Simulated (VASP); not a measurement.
**Ti7SiO15 (a cell with a defect) (vacancy hop of O beside Si): single point with PBE**

Ti7SiO15 (a cell with a defect) (vacancy hop of O beside Si):

```xyz
23
Lattice="4.6435 4.6435 0.0000 -4.6435 4.6435 0.0000 0.0000 0.0000 5.9274" Properties=species:S:1:pos:R:3 pbc="T T T"
Ti   -2.2603    2.3625    0.2482
Ti    2.2028    2.4364    0.0138
Ti   -0.0127   -0.0065    1.6802
Ti   -2.2989    2.3596    3.2037
Ti    2.1773    2.3842    3.0450
Ti   -0.0175   -0.0495    4.6420
Ti   -0.0498    4.7192    4.5249
Si    0.1701    4.9243    1.7398
O    -1.4460    3.1706    1.5362
O     3.2349    3.2975    1.2427
O    -0.9677    0.9270   -0.1347
O    -3.6862    3.6504   -0.1218
O    -0.5288    5.1235    0.2704
O     1.3274    1.4010    1.2545
O     1.4144    6.0160    1.5240
O    -1.3326    3.2407    4.4477
O     3.2336    3.2130    4.2979
O    -0.9285    0.9327    2.8819
O    -0.8843    5.5761    2.8662
O    -3.6982    3.6905    2.8779
O     0.9136    3.7492    2.6586
O     1.3882    1.3626    4.3138
O     1.3655    5.9370    4.3026
```

```yaml
Program: VASP 6.6.1
Task: single point
Functional: PBE
Potentials_or_basis: VASP PAW PBE potentials, release 64 (Ti_sv, Si, O)
Cutoff: 520 eV
k_mesh: 1 × 1 × 1
Occupations: fermi-dirac, width 0.01 eV
Spin: no spin polarisation
```

The pressure is 4.3 GPa, the largest force is 0.581 eV/Å and the band gap on the k mesh is 0.70 eV.

Forces on the atoms (eV/Å):
```
Ti  -0.032 -0.102 -0.120
Ti  -0.057  0.077 -0.052
Ti   0.030 -0.039 -0.118
Ti   0.009 -0.038 -0.069
Ti  -0.034  0.018 -0.090
Ti   0.047 -0.040 -0.105
Ti  -0.001 -0.006 -0.045
Si  -0.052 -0.028 -0.075
O    0.153  0.077  0.091
O    0.023  0.022  0.060
O    0.002  0.002  0.066
O    0.071 -0.062  0.077
O   -0.398  0.423 -0.011
O   -0.022 -0.014  0.054
O    0.024 -0.067 -0.010
O    0.079 -0.037  0.056
O    0.083  0.013  0.062
O   -0.011  0.017  0.068
O   -0.017 -0.015  0.081
O    0.061 -0.066  0.050
O   -0.022 -0.011 -0.089
O    0.010 -0.064  0.057
O    0.053 -0.060  0.064
```

Stress tensor (GPa, compression positive):
```
2.92 1.92 0.49
1.92 2.87 1.47
0.49 1.47 7.12
```

Levels at points of the mesh, in eV from the valence-band top:
```
           k point  band 87  band 88  band 89  band 90  band 91  band 92
(0.00, 0.00, 0.00)    -2.40    -2.11     0.00     0.70     0.93     0.94
```

It took 32 s on 1 thread of AMD EPYC 9R45 96-Core Processor (Zen 5), with other jobs on the host, peak memory 0.28 GiB.

Caveat: the k points lie up to 1.06 Å⁻¹ apart.
